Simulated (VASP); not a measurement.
# Fe (P6_3/mmc) in VASP: further runs

Fe is run at these levels: PBEsol; tasks: single point.

Everything below comes from runs of VASP 6.6.1. Logs are shortened: lines on timing, memory, paths and dates and some standing lists are left out, and cuts for length are marked.

### 1 The cell of the first run

The structure is hexagonal, space group P6_3/mmc (No. 194). The conventional cell has a = 2.418 Å, b = 2.418 Å, c = 3.816 Å, α = 90.00°, β = 90.00°, γ = 120.00°. Within 3.1 Å of Fe (site symmetry -6m2) lie 12 Fe at 2.36 to 2.42 Å.

### 2 Single point, PBEsol (volume scaled by 0.98)

Input file INCAR:

```
ALGO     = Normal         # electronic algorithm
EDIFF    = 1E-7           # SCF threshold, eV
ENCUT    = 520            # plane-wave cutoff, eV
GGA      = PS             # functional
ISIF     = 2              # what is computed and relaxed
ISMEAR   = -1             # smearing method
LASPH    = True           # aspherical terms in the spheres
LCHARG   = True           # write CHGCAR
LELF     = True           # ELF
LREAL    = False          # projectors in reciprocal space
LVHAR    = True         
LWAVE    = False          # write WAVECAR
NBANDS   = 15             # bands
NELM     = 100            # most SCF steps
PREC     = Accurate       # precision mode
SIGMA    = 0.08           # smearing width, eV
```

Input file KPOINTS:

```
k-points
0
Gamma
  17 17 10
```

Input file POSCAR:

```
Fe
1.0
    2.4178204650      0.0000000000      0.0000000000
   -1.2089102325      2.0938939445      0.0000000000
    0.0000000000      0.0000000000      3.8161488980
Fe
2
Direct
    0.3333333333      0.6666666667      0.2500000000
    0.6666666667      0.3333333333      0.7500000000
```

Potentials or basis: VASP PAW PBE potentials, release 64 (Fe).

On the command line:

```sh
> cat potpaw_PBE.64/Fe/POTCAR > POTCAR
> mpirun -np 1 vasp_std > vasp.out
```

OUTCAR:

```text
EDIFF = 1E-7
   ENCUT = 520
   GGA = PS
   ISIF = 2
   ISMEAR = -1
   LASPH = True
   LREAL = False
   NELM = 100
   PREC = Accurate

 ion  position               nearest neighbor table
   1  0.333  0.667  0.250-   2 2.36   2 2.36   2 2.36   2 2.36   2 2.36   2 2.36
   2  0.667  0.333  0.750-   1 2.36   1 2.36   1 2.36   1 2.36   1 2.36   1 2.36

  LATTYP: Found a hexagonal cell.
 ALAT       =     2.4178204650
 C/A-ratio  =     1.5783425417

  Lattice vectors:

 A1 = (   2.4178204650,   0.0000000000,   0.0000000000)
 A2 = (  -1.2089102325,   2.0938939445,   0.0000000000)
 A3 = (   0.0000000000,   0.0000000000,   3.8161488980)

Analysis of symmetry for initial positions (statically):
=====================================================================
 Subroutine PRICEL returns:
 Original cell was already a primitive cell.

 Routine SETGRP: Setting up the symmetry group for a
 hexagonal supercell.

 Subroutine GETGRP returns: Found 24 space group operations
 (whereof 12 operations were pure point group operations)
 out of a pool of 24 trial point group operations.

The static configuration has the point symmetry D_3d.
 The point group associated with its full space group is D_6h.

Analysis of symmetry for dynamics (positions and initial velocities):
=====================================================================
 Subroutine PRICEL returns:
 Original cell was already a primitive cell.

 Routine SETGRP: Setting up the symmetry group for a
 hexagonal supercell.

 Subroutine GETGRP returns: Found 24 space group operations
 (whereof 12 operations were pure point group operations)
 out of a pool of 24 trial point group operations.

The dynamic configuration has the point symmetry D_3d.
 The point group associated with its full space group is D_6h.

 Subroutine INISYM returns: Found 24 space group operations
 (whereof 12 operations are pure point group operations),
 and found     1 'primitive' translations

----------------------------------------------------------------------------------------

                                     Primitive cell

  volume of cell :      19.3199

  direct lattice vectors                    reciprocal lattice vectors
     2.417820465  0.000000000  0.000000000     0.413595639  0.238789553  0.000000000
    -1.208910233  2.093893944  0.000000000     0.000000000  0.477579107  0.000000000
     0.000000000  0.000000000  3.816148898     0.000000000  0.000000000  0.262044283

  length of vectors
     2.417820465  2.417820465  3.816148898     0.477579107  0.477579107  0.262044283

  position of ions in fractional coordinates (direct lattice)
     0.333333333  0.666666667  0.250000000
     0.666666667  0.333333333  0.750000000

  ion indices of the primitive-cell ions
   primitive index   ion index
                 1           1
                 2           2

----------------------------------------------------------------------------------------

 KPOINTS: k-points

Automatic generation of k-mesh.
 Grid dimensions read from file:
 generate k-points for:   17   17   10

 Generating k-lattice:

  Cartesian coordinates                     Fractional coordinates (reciprocal lattice)
     0.024329155  0.014046444  0.000000000     0.058823529  0.000000000  0.000000000
     0.000000000  0.028092889  0.000000000     0.000000000  0.058823529  0.000000000
     0.000000000  0.000000000  0.026204428     0.000000000  0.000000000  0.100000000

  Length of vectors
     0.028092889  0.028092889  0.026204428

  Shift w.r.t. Gamma in fractional coordinates (k-lattice)
     0.000000000  0.000000000  0.000000000

 Subroutine IBZKPT returns following result:
 ===========================================

 Found    198 irreducible k-points:

 Following reciprocal coordinates:
            Coordinates               Weight
  0.000000  0.000000  0.000000      1.000000
  0.058824 -0.000000  0.000000      6.000000
  0.117647  0.000000  0.000000      6.000000
  0.176471  0.000000  0.000000      6.000000
  0.235294  0.000000  0.000000      6.000000
  0.294118 -0.000000  0.000000      6.000000
[... 16 lines left out ...]
  0.411765  0.117647  0.000000     12.000000
  0.176471  0.176471  0.000000      6.000000
 [... further k-points ...]
   k-points           NKPTS =    198   k-points in BZ     NKDIM =    198   number of bands    NBANDS=     15
   number of dos      NEDOS =    301   number of ions     NIONS =      2
   total plane-waves  NPLWV =   9072
   dimension x,y,z NGX =    18 NGY =   18 NGZ =   28
   dimension x,y,z NGXF=    36 NGYF=   36 NGZF=   56
   ions per type =               2
   NGX,Y,Z   is equivalent  to a cutoff of  12.38, 12.38, 12.20 a.u.
   NGXF,Y,Z  is equivalent  to a cutoff of  24.75, 24.75, 24.40 a.u.
 SYSTEM =  unknown system
   PREC   = accura    normal or accurate (medium, high low for compatibility)
   ISTART =      0    job   : 0-new  1-cont  2-samecut
   ICHARG =      2    charge: 1-file 2-atom 10-const
   ISPIN  =      1    spin polarized calculation?
   LNONCOLLINEAR =      F non collinear calculations
   LSORBIT =      F    spin-orbit coupling
   LASPH  =      T    aspherical Exc in radial PAW
   ENCUT  =  520.0 eV  38.22 Ry    6.18 a.u.   4.50  4.50  7.10*2*pi/ulx,y,z
   NELM   =    100;   NELMIN=  2; NELMDL= -5     # of ELM steps
   EDIFF  = 0.1E-06   stopping-criterion for ELM
   LREAL  =      F    real-space projection
   EDIFFG = 0.1E-05   stopping-criterion for IOM
   NSW    =      0    number of steps for IOM
   IBRION =     -1    ionic relax: 0-MD 1-quasi-New 2-CG
   NFREE  =      0    steps in history (QN), initial steepest desc. (CG)
   ISIF   =      2    stress and relaxation
   ISYM   =      2    0-nonsym 1-usesym 2-fastsym
   POTIM  = 0.5000    time-step for ionic-motion
   TEBEG  =    0.0;   TEEND  =   0.0 temperature during run
   PSTRESS=    0.0 pullay stress
   NELECT =      16.0000    total number of electrons
   NUPDOWN=      -1.0000    fix difference up-down
   EMIN   =  10.00;   EMAX   =-10.00  energy-range for DOS
   EFERMI =   0.00;   METHOD = LEGACY
   ISMEAR =    -1;   SIGMA  =   0.08  broadening in eV -4-tet -1-fermi 0-gaus
   EFERMI_NEDOS =   21; number of points for ismear=-14 and -15
   IALGO  =     38    algorithm
   IMIX   =      4    mixing-type and parameters
     AMIX     =   0.40;   BMIX     =  1.00
     AMIX_MAG =   1.60;   BMIX_MAG =  1.00
  volume/ion in A,a.u.               =       9.66        65.19
  Fermi-wavevector in a.u.,A,eV,Ry     =   1.537376  2.905220 32.157716  2.363525
  Thomas-Fermi vector in A             =   2.643894
   LORBIT       =      0    0 simple, 1 ext, 2 COOP (PROOUT), +10 PAW based schemes
   GGA     = PS    functional components
   LHFCALC =     F    Hartree Fock is set to
   AEXX    =    0.0000 exact exchange contribution
   IVDW    =     0    specifies the selected vdW correction
   LEPSILON=     F    determine dielectric tensor
   LRPA    =     F    only Hartree local field effects (RPA)
 non-spin polarized calculation
  energy-cutoff  :      520.00
  volume of cell :       19.32
 maximum number of plane-waves:       540
 NGX is ok and might be reduce to    18
   NGX =  9   NGY =  9   NGZ = 15

 number of electron      15.9999996 magnetization

 Free energy of the ion-electron system (eV)
  ---------------------------------------------------
  ext. energy  EPLUGINS =         0.00000000
  ---------------------------------------------------
  free energy    TOTEN  =       -17.89129599 eV

  energy without entropy =      -17.83957863  energy(sigma->0) =      -17.86543731

 E-fermi :   7.3698     XC(G=0): -14.2680

 val. band max:        7.3679041637   @ k =   0.2941  -0.0000   0.0000
 cond. band min:       7.3767779386   @ k =   0.2941  -0.0000   0.1000
 fundamental gap:      0.0088737749
 Fermi energy:         7.3697926640

 k-point     1 :       0.0000    0.0000    0.0000
  band No.  band energies     occupation
      1      -1.9061      2.00000
      2       2.0752      2.00000
      3       5.5694      2.00000
      4       5.5694      2.00000
      5       5.7228      2.00000
      6       6.0813      2.00000
      7       6.0813      2.00000
      8       6.4456      1.99998
      9       6.4456      1.99998
     10       7.9175      0.00212
     11       8.1421      0.00013
     12       8.1421      0.00013
     13      16.6981      0.00000
     14      29.6644      0.00000
     15      33.5091      0.00000

 k-point     2 :       0.0588   -0.0000    0.0000
  band No.  band energies     occupation
      1      -1.7714      2.00000
      2       2.1642      2.00000
      3       5.3721      2.00000
      4       5.6478      2.00000
      5       5.8884      2.00000
      6       6.0418      2.00000
      7       6.1499      2.00000
      8       6.3474      1.99999
      9       6.3906      1.99999
     10       7.0407      1.96781
     11       8.1692      0.00009
     12       9.1899      0.00000
     13      16.7025      0.00000
     14      29.2047      0.00000
     15      32.0381      0.00000

 k-point     3 :       0.1176    0.0000    0.0000
  band No.  band energies     occupation
      1      -1.3762      2.00000
      2       2.4098      2.00000
      3       5.0719      2.00000
      4       5.8091      2.00000
      5       5.8770      2.00000
      6       5.9072      2.00000
      7       6.1491      2.00000
      8       6.2431      2.00000
      9       6.3494      1.99999
     10       6.5436      1.99993
     11       8.2372      0.00004
     12      10.4480      0.00000
     13      16.7200      0.00000
     14      27.4970      0.00000
     15      30.8111      0.00000
[... 343 lines left out ...]
 k-point    23 :       0.4118    0.1176    0.0000
  band No.  band energies     occupation
      1       2.7101      2.00000
      2       2.8679      2.00000
      3       2.9351      2.00000
      4       4.7810      2.00000
      5       5.1649      2.00000
      6       5.6601      2.00000
      7       6.2503      2.00000
      8       8.1951      0.00007
      9       8.3227      0.00001
     10       8.4596      0.00000
     11      10.4940      0.00000
     12      13.1460      0.00000
     13      19.4228      0.00000
     14      20.0760      0.00000
     15      21.0228      0.00000

 k-point    24 :       0.1765    0.1765    0.0000
  band No.  band energies     occupation
      1       1.2085      2.00000
      2       3.4286      2.00000
      3       3.7742      2.00000
      4       3.9583      2.00000
      5       5.3151      2.00000
      6       5.7420      2.00000
      7       6.1643      2.00000
      8       6.8627      1.99647
      9       7.4845      0.38510
     10       8.0554      0.00038
     11       8.3768      0.00001
     12      15.0618      0.00000
     13      17.0812      0.00000
     14      21.2849      0.00000
     15      22.1229      0.00000

 [... further k-points ...]

------------------------ aborting loop because EDIFF is reached ----------------------------------------

  FORCE on cell =-STRESS in cart. coord.  units (eV):
  Direction    XX          YY          ZZ          XY          YZ          ZX
  --------------------------------------------------------------------------------------
  -------------------------------------------------------------------------------------
  Total        0.5661300      0.5661300      0.6928148     -0.0000000     -0.0000000      0.0000000
  in kB       46.9486101     46.9486101     57.4544538     -0.0000000     -0.0000000      0.0000000
  external PRESSURE =      50.4505580 kB  Pullay stress =       0.0000000 kB

 VOLUME and BASIS-vectors are now :
 -----------------------------------------------------------------------------
  energy-cutoff  :      520.00
  volume of cell :       19.32
      direct lattice vectors                 reciprocal lattice vectors
     2.417820465  0.000000000  0.000000000     0.413595639  0.238789553  0.000000000
    -1.208910233  2.093893944  0.000000000     0.000000000  0.477579107  0.000000000
     0.000000000  0.000000000  3.816148898     0.000000000  0.000000000  0.262044283

 POSITION                                       TOTAL-FORCE (eV/Angst)
 -----------------------------------------------------------------------------------
     -0.00000      1.39593      0.95404        -0.000000      0.000000      0.000000
      1.20891      0.69796      2.86211         0.000000      0.000000      0.000000
 -----------------------------------------------------------------------------------
    total drift:                                0.000000     -0.000000     -0.000000

  FREE ENERGIE OF THE ION-ELECTRON SYSTEM (eV)
  ---------------------------------------------------
  free  energy   TOTEN  =       -17.8912959861 eV

  energy  without entropy=      -17.8395786326  energy(sigma->0) =      -17.86543731
```

Wall time 34 s (1 thread of AMD EPYC 9R14 (Zen 4), shared host); peak memory 0.13 GiB.

Results:

* Free energy: -17.8913 eV
* Pressure: 5.0 GPa
* Band gap on the k mesh: zero (band 8 reaches 8.27 eV, above the bottom of band 9 at 6.30 eV)

Stress tensor (GPa, compression positive):
```
4.69 0.00 0.00
0.00 4.69 0.00
0.00 0.00 5.75
```

Levels at points of the mesh, in eV from the Fermi level:
```
           k point  band 5  band 6  band 7  band 8  band 9  band 10  band 11  band 12
(0.00, 0.00, 0.00)   -1.65   -1.29   -1.29   -0.92   -0.92     0.55     0.77     0.77
(0.00, 0.00, 0.50)   -1.93   -1.93   -1.93   -1.93    0.35     0.35     0.35     0.35
```

Caveat: the PAW data sets were made with another functional, which shifts forces and pressure a little; the run has no spin polarisation. Spin polarisation is off, so any magnetic state and its effect on volume and gap are missing.

[end of part 1 of 3]
